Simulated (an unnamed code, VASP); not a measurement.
# InGaO2 in VASP and in the unnamed code

INCAR

```
SYSTEM = InGaO2
ALGO     = Normal         ! electronic algorithm
EDIFF    = 1E-7           ! SCF threshold, eV
EDIFFG   = -0.01          ! ionic threshold
ENCUT    = 600            ! plane-wave cutoff, eV
GGA      = PE             ! functional
GGA_COMPAT= .FALSE.      
IBRION   = 2              ! ionic algorithm
ISIF     = 3              ! what is computed and relaxed
ISMEAR   = 0              ! smearing method
LASPH    = .TRUE.         ! aspherical terms in the spheres
LCHARG   = .FALSE.        ! write CHGCAR
LREAL    = .FALSE.        ! projectors in reciprocal space
LWAVE    = .FALSE.        ! write WAVECAR
NELM     = 120            ! most SCF steps
NELMIN   = 4            
NSW      = 100            ! ionic steps
PREC     = Accurate       ! precision mode
SIGMA    = 0.1            ! smearing width, eV
```

KPOINTS

```
k-points
0
G
  12 12 10
  0 0 0
```

File POSCAR:

```
InGaO2
1.0
    3.8255441576      0.0000000000      0.0000000000
    0.0000000000      3.8255441576      0.0000000000
    0.0000000000      0.0000000000      4.3465354696
In Ga O
1 1 2
Direct
    0.5000000000      0.5000000000      0.5000000000
    0.0000000000      0.0000000000      0.0000000000
    0.5000000000      0.0000000000      0.0000000000
    0.0000000000      0.5000000000      0.0000000000
```

Input for the unnamed code:

```yaml
crystal:
  lattice:
    - [3.8255441576, 0.0, 0.0]
    - [0.0, 3.8255441576, 0.0]
    - [0.0, 0.0, 4.3465354696]
  atoms:
    - { symbol: In, position: [0.5, 0.5, 0.5] }
    - { symbol: Ga, position: [0.0, 0.0, 0.0] }
    - { symbol: O, position: [0.5, 0.0, 0.0] }
    - { symbol: O, position: [0.0, 0.5, 0.0] }
basis:
  ecutwfc: 420
kpoints:
  mp_grid: { grid: [12, 12, 10] }
hamiltonian:
  xc: pbe
scf:
  occupations: { method: gaussian, width: 0.1 }
output:
  forces: true
  stress: true
  eigenvalues: true
relax:
  adjacent_minimum: "off"
  f_tol: 0.01
  max_steps: 80
  cell: { stress_tol: 0.05 }
```

Change from the starting cell: species swapped into the SrFeO2 type (P4/mmm, No. 123).

Alike in both runs: task relaxation of cell and atoms; functional PBE; k mesh 12 × 12 × 10; occupations gaussian, width 0.1 eV; no spin polarisation.

|  | VASP | unnamed code |
| --- | --- | --- |
| version | VASP 6.6.1 | unnamed code |
| potentials or method | VASP PAW PBE potentials, release 64 (In_d, Ga_d, O), cutoff 600 eV | scalar-relativistic, plane waves, PAW |
| valence electrons in the cell | 38 | 38 |

|  | VASP | unnamed code | unnamed code less VASP |
| --- | --- | --- | --- |
| gap on the k mesh at the Fermi level, each at its own relaxed structure (eV) | none | none | - |
| relaxed volume (Å³/atom) | 15.91 | 15.90 | -0.008 |
| relaxed cell length with the largest relative difference (Å) | 4.340 | 4.347 | +0.0069 |

A gap of «none» marks a metal or a gap that the smearing closes.

Cost of the runs:

- unnamed code: 15 s of wall time on 1 thread of an Intel Xeon 6975P-C (Granite Rapids), started by `dft run input.yaml --threads 1 --pin off --max-ram 2560MiB --backend cpu --events-out ev --progress --plain --runs-dir out`.

Each time is that of a single run on a host shared with other jobs, which can slow it. The unnamed code's time covers its whole relaxation, of 2 steps. The unnamed code was a development build. These times show the scale of the cost.
